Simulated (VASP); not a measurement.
**AlCo: single point with PBE**

The system is AlCo.

```
Al Co
1.0
     2.81940    0.00000    0.00000
     0.00000    2.81940    0.00000
     0.00000    0.00000    2.81940
Al Co
1 1
Direct
  0.00000 0.00000 0.00000
  0.50000 0.50000 0.50000
```

- Program: VASP 6.6.1
- Task: single point
- Functional: PBE
- Potentials or basis: VASP PAW PBE potentials, release 64 (Al, Co)
- Cutoff: 540 eV
- k mesh: 6 × 6 × 6
- Occupations: gaussian, width 0.1 eV
- Spin: collinear spin, ferromagnetic start
- Starting moments: [0.0, 3.0] μB
- Dipole correction: no
- Second try: not_converged
- Further INCAR settings: ALGO = All; EDIFF = 1e-06; NBANDS = 17

```yaml
Pressure: 6.8 GPa
Net_moment: 0.07 μB per cell
Site_moments: Al -0.00; Co +0.07 μB
Valence_electrons_inside_the_program's_atomic_spheres: Al 0.84; Co 8.52
```

Levels at points of the mesh, in eV from the Fermi level:
Spin up:
```
           k point  band 4  band 5  band 6  band 7  band 8  band 9
(0.00, 0.00, 0.00)   -0.94   -0.94   -0.94    6.07    6.07    6.07
(0.50, 0.00, 0.00)   -1.85   -1.85   -0.83    0.09    8.38   10.73
(0.50, 0.50, 0.00)   -2.81   -1.64   -1.64   -0.35    2.44    3.58
(0.50, 0.50, 0.50)   -0.32   -0.32    2.33    2.33    2.33    4.36
```
Spin down:
```csv
k point,band 2,band 3,band 4,band 5,band 6,band 7,band 8,band 9,band 10,band 11
"(0.00, 0.00, 0.00)",-3.11,-3.11,-0.90,-0.90,-0.90,6.06,6.06,6.06,8.83,8.83
"(0.50, 0.00, 0.00)",-6.85,-2.48,-1.82,-1.82,-0.78,0.22,8.37,10.73,10.73,11.93
"(0.50, 0.50, 0.00)",-3.20,-2.81,-2.81,-1.60,-1.60,-0.22,2.51,3.61,13.06,16.06
"(0.50, 0.50, 0.50)",-4.14,-4.14,-0.18,-0.18,2.32,2.32,2.32,4.35,5.45,5.45
```

Run time: 26 s on 4 MPI ranks on Intel(R) Xeon(R) 6975P-C (Granite Rapids), on a shared host, peak memory 0.15 GiB a rank.

Caveat: the k points lie up to 0.37 Å⁻¹ apart.
